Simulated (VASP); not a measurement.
A run of VASP 6.6.1 is set up as follows.

POSCAR

```
ScBr
1.0
   -0.0034318700      3.2550242300      3.2590550900
    3.2272672300      0.0108593800      3.2447638400
    3.2292856800      3.2427524400      0.0088399200
Sc Br
1 1
Direct
    0.9936750000      0.0062070000      0.9432300000
    0.5057330000      0.4926830000      0.4682610000
```

Contents of INCAR.step1:

```
SYSTEM = ScBr
PREC = Accurate ; ENCUT = 520
ISMEAR = -1 ; SIGMA = 0.1
LREAL = .FALSE. ; LASPH = .TRUE.
NELM = 100 ; NBANDS = 16
GGA = PE ; ALGO = Normal
EDIFF = 1E-4 ; LWAVE = .TRUE.
LCHARG = .FALSE.
```

File INCAR.step2:

```
SYSTEM = ScBr
PREC = Accurate ; ENCUT = 520
EDIFF = 1E-7 ; ISMEAR = -1
SIGMA = 0.1 ; LREAL = .FALSE.
LASPH = .TRUE. ; NELM = 100
ALGO = Normal ; ISIF = 2
LWAVE = .FALSE. ; LCHARG = .FALSE.
METAGGA = R2SCAN ; LMIXTAU = .TRUE.
IVDW = 13 ; VDW_S6 = 1.0
VDW_S8 = 0.6018749 ; VDW_A1 = 0.51559235
VDW_A2 = 5.77342911 ; NBANDS = 16
ISTART = 1
```

KPOINTS

```
Automatic mesh
0
Gamma
  5 5 5
  0 0.5 0
```

Potentials or basis: VASP PAW PBE potentials, release 64 (Sc_sv, Br).

The run is started by

```bash
$ cat potpaw_PBE.64/Sc_sv/POTCAR potpaw_PBE.64/Br/POTCAR > POTCAR
$ cp INCAR.step1 INCAR
$ mpirun -np 1 vasp_std > vasp.out
$ cp INCAR.step2 INCAR
$ mpirun -np 1 vasp_std > vasp.out
```

Task: Predict the pressure.

Result: -8.3 GPa.

Task: What does it give for the dispersion energy per atom?

Result: -0.075 eV.

Forces in eV/Å, atoms in the order of the input:
```
Sc  -0.028 -0.073 -0.001
Br   0.028  0.073  0.001
```

Caveat: the cell stands under tension; the PAW data sets were made with another functional, which shifts forces and pressure a little.

Timing: the r2SCAN+D4 single point behind this (2 atoms in its input) took 2.9 min of wall time on one MPI rank of Intel Xeon Platinum 8488C (Sapphire Rapids). The host was shared, so the time is rough.
